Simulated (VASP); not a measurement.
# Rh (P6_3/mmc) in VASP: further runs

The runs below take Rh through single point, with PBE.

Everything below comes from runs of VASP 6.6.1. Logs are shortened: lines on timing, memory, paths and dates and some standing lists are left out, and cuts for length are marked.

### Step 1. The cell of the first run

Symmetry: P6_3/mmc, No. 194, hexagonal system. Conventional cell: a = 2.779 Å, b = 2.779 Å, c = 4.525 Å, α = 90.00°, β = 90.00°, γ = 120.00°. Rh (site symmetry -6m2) has 12 Rh at 2.77 to 2.78 Å within 3.7 Å.

This isn't the form of Rh at room conditions, which is fcc.

### Step 2. Single point, PBE

Contents of INCAR:

```
PREC = Accurate
ENCUT = 520
EDIFF = 1E-6
ISMEAR = 0
SIGMA = 0.15
LREAL = F
LASPH = T
NELM = 60
ALGO = Fast
ISIF = 2
LWAVE = F
LCHARG = F
GGA = PE
NBANDS = 22
```

Contents of KPOINTS:

```
Automatic mesh
0
Gamma
  18 18 10
```

Contents of POSCAR:

```
Rh
1.0
    2.7794000000      0.0000000000      0.0000000000
   -1.3897000000      2.4070310073      0.0000000000
    0.0000000000      0.0000000000      4.5254000000
Rh
2
Direct
    0.6666666667      0.3333333333      0.7500000000
    0.3333333333      0.6666666667      0.2500000000
```

Potentials or basis: VASP PAW PBE potentials, release 64 (Rh_pv).

Command:

```
$ cat potpaw_PBE.64/Rh_pv/POTCAR > POTCAR
$ mpirun -np 1 vasp_std > vasp.out
```

OUTCAR:

```text
PREC = Accurate
   ENCUT = 520
   EDIFF = 1E-6
   ISMEAR = 0
   LREAL = F
   LASPH = T
   NELM = 60
   ISIF = 2
   GGA = PE

 ion  position               nearest neighbor table
   1  0.667  0.333  0.750-   2 2.77   2 2.77   2 2.77   2 2.77   2 2.77   2 2.77
   2  0.333  0.667  0.250-   1 2.77   1 2.77   1 2.77   1 2.77   1 2.77   1 2.77

  LATTYP: Found a hexagonal cell.
 ALAT       =     2.7794000000
 C/A-ratio  =     1.6281931352

  Lattice vectors:

 A1 = (   2.7794000000,   0.0000000000,   0.0000000000)
 A2 = (  -1.3897000000,   2.4070310073,   0.0000000000)
 A3 = (   0.0000000000,   0.0000000000,   4.5254000000)

Analysis of symmetry for initial positions (statically):
=====================================================================
 Subroutine PRICEL returns:
 Original cell was already a primitive cell.

 Routine SETGRP: Setting up the symmetry group for a
 hexagonal supercell.

 Subroutine GETGRP returns: Found 24 space group operations
 (whereof 12 operations were pure point group operations)
 out of a pool of 24 trial point group operations.

The static configuration has the point symmetry D_3d.
 The point group associated with its full space group is D_6h.

Analysis of symmetry for dynamics (positions and initial velocities):
=====================================================================
 Subroutine PRICEL returns:
 Original cell was already a primitive cell.

 Routine SETGRP: Setting up the symmetry group for a
 hexagonal supercell.

 Subroutine GETGRP returns: Found 24 space group operations
 (whereof 12 operations were pure point group operations)
 out of a pool of 24 trial point group operations.

The dynamic configuration has the point symmetry D_3d.
 The point group associated with its full space group is D_6h.

 Subroutine INISYM returns: Found 24 space group operations
 (whereof 12 operations are pure point group operations),
 and found     1 'primitive' translations

----------------------------------------------------------------------------------------

                                     Primitive cell

  volume of cell :      30.2754

  direct lattice vectors                    reciprocal lattice vectors
     2.779400000  0.000000000  0.000000000     0.359789883  0.207724786  0.000000000
    -1.389700000  2.407031007  0.000000000     0.000000000  0.415449571  0.000000000
     0.000000000  0.000000000  4.525400000     0.000000000  0.000000000  0.220974941

  length of vectors
     2.779400000  2.779400000  4.525400000     0.415449571  0.415449571  0.220974941

  position of ions in fractional coordinates (direct lattice)
     0.666666667  0.333333333  0.750000000
     0.333333333  0.666666667  0.250000000

  ion indices of the primitive-cell ions
   primitive index   ion index
                 1           1
                 2           2

----------------------------------------------------------------------------------------

 KPOINTS: Automatic mesh

Automatic generation of k-mesh.
 Grid dimensions read from file:
 generate k-points for:   18   18   10

 Generating k-lattice:

  Cartesian coordinates                     Fractional coordinates (reciprocal lattice)
     0.019988327  0.011540266  0.000000000     0.055555556  0.000000000  0.000000000
     0.000000000  0.023080532  0.000000000     0.000000000  0.055555556  0.000000000
     0.000000000  0.000000000  0.022097494     0.000000000  0.000000000  0.100000000

  Length of vectors
     0.023080532  0.023080532  0.022097494

  Shift w.r.t. Gamma in fractional coordinates (k-lattice)
     0.000000000  0.000000000  0.000000000

 Subroutine IBZKPT returns following result:
 ===========================================

 Found    222 irreducible k-points:

 Following reciprocal coordinates:
            Coordinates               Weight
  0.000000  0.000000  0.000000      1.000000
  0.055556  0.000000  0.000000      6.000000
  0.111111  0.000000  0.000000      6.000000
  0.166667  0.000000  0.000000      6.000000
  0.222222  0.000000  0.000000      6.000000
  0.277778  0.000000  0.000000      6.000000
[... 16 lines left out ...]
  0.333333  0.111111  0.000000     12.000000
  0.388889  0.111111  0.000000     12.000000
 [... further k-points ...]
   k-points           NKPTS =    222   k-points in BZ     NKDIM =    222   number of bands    NBANDS=     22
   number of dos      NEDOS =    301   number of ions     NIONS =      2
   total plane-waves  NPLWV =  20736
   dimension x,y,z NGX =    24 NGY =   24 NGZ =   36
   dimension x,y,z NGXF=    48 NGYF=   48 NGZF=   72
   ions per type =               2
   NGX,Y,Z   is equivalent  to a cutoff of  14.36, 14.36, 13.23 a.u.
   NGXF,Y,Z  is equivalent  to a cutoff of  28.71, 28.71, 26.45 a.u.
 SYSTEM =  unknown system
   PREC   = accura    normal or accurate (medium, high low for compatibility)
   ISTART =      0    job   : 0-new  1-cont  2-samecut
   ICHARG =      2    charge: 1-file 2-atom 10-const
   ISPIN  =      1    spin polarized calculation?
   LNONCOLLINEAR =      F non collinear calculations
   LSORBIT =      F    spin-orbit coupling
   LASPH  =      T    aspherical Exc in radial PAW
   ENCUT  =  520.0 eV  38.22 Ry    6.18 a.u.   5.17  5.17  8.41*2*pi/ulx,y,z
   NELM   =     60;   NELMIN=  2; NELMDL= -5     # of ELM steps
   EDIFF  = 0.1E-05   stopping-criterion for ELM
   LREAL  =      F    real-space projection
   EDIFFG = 0.1E-04   stopping-criterion for IOM
   NSW    =      0    number of steps for IOM
   IBRION =     -1    ionic relax: 0-MD 1-quasi-New 2-CG
   NFREE  =      0    steps in history (QN), initial steepest desc. (CG)
   ISIF   =      2    stress and relaxation
   ISYM   =      2    0-nonsym 1-usesym 2-fastsym
   POTIM  = 0.5000    time-step for ionic-motion
   TEBEG  =    0.0;   TEEND  =   0.0 temperature during run
   PSTRESS=    0.0 pullay stress
   NELECT =      30.0000    total number of electrons
   NUPDOWN=      -1.0000    fix difference up-down
   EMIN   =  10.00;   EMAX   =-10.00  energy-range for DOS
   EFERMI =   0.00;   METHOD = LEGACY
   ISMEAR =     0;   SIGMA  =   0.15  broadening in eV -4-tet -1-fermi 0-gaus
   EFERMI_NEDOS =   21; number of points for ismear=-14 and -15
   IALGO  =     68    algorithm
   IMIX   =      4    mixing-type and parameters
     AMIX     =   0.40;   BMIX     =  1.00
     AMIX_MAG =   1.60;   BMIX_MAG =  1.00
  volume/ion in A,a.u.               =      15.14       102.15
  Fermi-wavevector in a.u.,A,eV,Ry     =   1.632120  3.084259 36.243400  2.663815
  Thomas-Fermi vector in A             =   2.724143
   LORBIT       =      0    0 simple, 1 ext, 2 COOP (PROOUT), +10 PAW based schemes
   GGA     = PE    functional components
   LHFCALC =     F    Hartree Fock is set to
   AEXX    =    0.0000 exact exchange contribution
   IVDW    =     0    specifies the selected vdW correction
   LEPSILON=     F    determine dielectric tensor
   LRPA    =     F    only Hartree local field effects (RPA)
 non-spin polarized calculation
 RMM-DIIS sequential band-by-band and
 Gauss-broadening in eV      SIGMA  =   0.15
  energy-cutoff  :      520.00
  volume of cell :       30.28
 maximum number of plane-waves:       829
 NGX is ok and might be reduce to    24

 number of electron      30.0000004 magnetization

 Free energy of the ion-electron system (eV)
  ---------------------------------------------------
  ext. energy  EPLUGINS =         0.00000000
  ---------------------------------------------------
  free energy    TOTEN  =       -14.35715502 eV

  energy without entropy =      -14.31366156  energy(sigma->0) =      -14.33540829

 E-fermi :  10.2961     XC(G=0): -13.4179

 val. band max:       10.2954013138   @ k =   0.4444   0.0000   0.2000
 cond. band min:      10.2966004588   @ k =   0.2778   0.1111   0.2000
 fundamental gap:      0.0011991450
 Fermi energy:        10.2960965062

 k-point     1 :       0.0000    0.0000    0.0000
  band No.  band energies     occupation
      1     -36.5100      2.00000
      2     -36.0444      2.00000
      3     -36.0444      2.00000
      4     -35.9842      2.00000
      5     -35.9694      2.00000
      6     -35.9694      2.00000
[... 14 lines left out ...]
     21      28.2030      0.00000
     22      28.7850      0.00000

 k-point     2 :       0.0556    0.0000    0.0000
  band No.  band energies     occupation
      1     -36.5049      2.00000
      2     -36.0563      2.00000
      3     -36.0483      2.00000
      4     -35.9862      2.00000
      5     -35.9818      2.00000
      6     -35.9714      2.00000
[... 14 lines left out ...]
     21      28.3176      0.00000
     22      28.8158      0.00000

 k-point     3 :       0.1111    0.0000    0.0000
  band No.  band energies     occupation
      1     -36.4899      2.00000
      2     -36.0905      2.00000
      3     -36.0592      2.00000
      4     -36.0171      2.00000
      5     -35.9924      2.00000
      6     -35.9772      2.00000
[... 14 lines left out ...]
     21      28.5632      0.00000
     22      28.6224      0.00000

 k-point     4 :       0.1667    0.0000    0.0000
  band No.  band energies     occupation
      1     -36.4660      2.00000
      2     -36.1429      2.00000
      3     -36.0756      2.00000
      4     -36.0705      2.00000
      5     -36.0029      2.00000
      6     -35.9864      2.00000
[... 14 lines left out ...]
     21      28.3845      0.00000
     22      28.5405      0.00000

 k-point     5 :       0.2222    0.0000    0.0000
  band No.  band energies     occupation
      1     -36.4349      2.00000
      2     -36.2074      2.00000
      3     -36.1352      2.00000
      4     -36.0954      2.00000
      5     -36.0175      2.00000
      6     -35.9980      2.00000
[... 14 lines left out ...]
     21      27.1211      0.00000
     22      27.8930      0.00000

 k-point     6 :       0.2778    0.0000    0.0000
  band No.  band energies     occupation
      1     -36.3986      2.00000
      2     -36.2761      2.00000
      3     -36.2028      2.00000
      4     -36.1160      2.00000
      5     -36.0363      2.00000
      6     -36.0107      2.00000
[... 14 lines left out ...]
     21      25.8386      0.00000
     22      26.8056      0.00000

 k-point     7 :       0.3333    0.0000    0.0000
  band No.  band energies     occupation
      1     -36.3599      2.00000
      2     -36.3407      2.00000
      3     -36.2654      2.00000
      4     -36.1350      2.00000
      5     -36.0583      2.00000
      6     -36.0229      2.00000
[... 324 lines left out ...]
      6     -36.0172      2.00000
[... 14 lines left out ...]
     21      24.9850      0.00000
     22      27.7217      0.00000

 k-point    21 :       0.2222    0.1111    0.0000
  band No.  band energies     occupation
      1     -36.3866      2.00000
      2     -36.2748      2.00000
      3     -36.2301      2.00000
      4     -36.1190      2.00000
      5     -36.0428      2.00000
      6     -36.0341      2.00000
[... 14 lines left out ...]
     21      24.0226      0.00000
     22      26.7910      0.00000

 k-point    22 :       0.2778    0.1111    0.0000
  band No.  band energies     occupation
      1     -36.3488      2.00000
      2     -36.3343      2.00000
      3     -36.2763      2.00000
      4     -36.1470      2.00000
      5     -36.0651      2.00000
      6     -36.0495      2.00000
[... 14 lines left out ...]
     21      23.0814      0.00000
     22      25.9469      0.00000

 k-point    23 :       0.3333    0.1111    0.0000
  band No.  band energies     occupation
      1     -36.3830      2.00000
      2     -36.3134      2.00000
      3     -36.3120      2.00000
      4     -36.1696      2.00000
      5     -36.0891      2.00000
      6     -36.0618      2.00000
[... 14 lines left out ...]
     21      22.2704      0.00000
     22      25.1638      0.00000

 k-point    24 :       0.3889    0.1111    0.0000
  band No.  band energies     occupation
      1     -36.4148      2.00000
      2     -36.3376      2.00000
      3     -36.2825      2.00000
      4     -36.1843      2.00000
      5     -36.1103      2.00000
      6     -36.0699      2.00000
[... 14 lines left out ...]
     21      21.7035      0.00000
     22      24.4656      0.00000

 [... further k-points ...]

------------------------ aborting loop because EDIFF is reached ----------------------------------------

  FORCE on cell =-STRESS in cart. coord.  units (eV):
  Direction    XX          YY          ZZ          XY          YZ          ZX
  --------------------------------------------------------------------------------------
  -------------------------------------------------------------------------------------
  Total       -2.6486543     -2.6486543     -3.1016160      0.0000000     -0.0000000     -0.0000000
  in kB     -140.1671182   -140.1671183   -164.1379123      0.0000000     -0.0000000     -0.0000000
  external PRESSURE =    -148.1573829 kB  Pullay stress =       0.0000000 kB

 VOLUME and BASIS-vectors are now :
 -----------------------------------------------------------------------------
  energy-cutoff  :      520.00
  volume of cell :       30.28
      direct lattice vectors                 reciprocal lattice vectors
     2.779400000  0.000000000  0.000000000     0.359789883  0.207724786  0.000000000
    -1.389700000  2.407031007  0.000000000     0.000000000  0.415449571  0.000000000
     0.000000000  0.000000000  4.525400000     0.000000000  0.000000000  0.220974941

 POSITION                                       TOTAL-FORCE (eV/Angst)
 -----------------------------------------------------------------------------------
      1.38970      0.80234      3.39405        -0.000000     -0.000000      0.000000
     -0.00000      1.60469      1.13135         0.000000      0.000000      0.000000
 -----------------------------------------------------------------------------------
    total drift:                               -0.000000      0.000000     -0.000000

  FREE ENERGIE OF THE ION-ELECTRON SYSTEM (eV)
  ---------------------------------------------------
  free  energy   TOTEN  =       -14.3571550197 eV

  energy  without entropy=      -14.3136615605  energy(sigma->0) =      -14.33540829
```

Wall time 53 s (1 thread of Intel Xeon 6975P-C (Granite Rapids), shared host); peak memory 0.24 GiB.

What came out:

| Property | Result |
| --- | --- |
| Free energy | -14.3572 eV |
| Pressure | -14.8 GPa |
| Band gap on the k mesh | zero (bands 15 and 16 overlap by 2.06 eV) |

Levels at points of the mesh, in eV from the Fermi level:
```tsv
k point	band 13	band 14	band 15	band 16	band 17	band 18
(0.00, 0.00, 0.00)	-2.16	-1.60	-1.60	0.12	0.12	0.80
(0.50, 0.00, 0.00)	-1.82	0.39	0.51	0.64	2.78	4.70
(0.00, 0.00, 0.50)	-2.68	-2.68	-0.38	-0.38	-0.38	-0.38
(0.50, 0.00, 0.50)	-0.23	-0.23	0.54	0.54	2.57	2.57
```

Caveat: the cell stands under tension.

(Continued in part 2 of 2.)
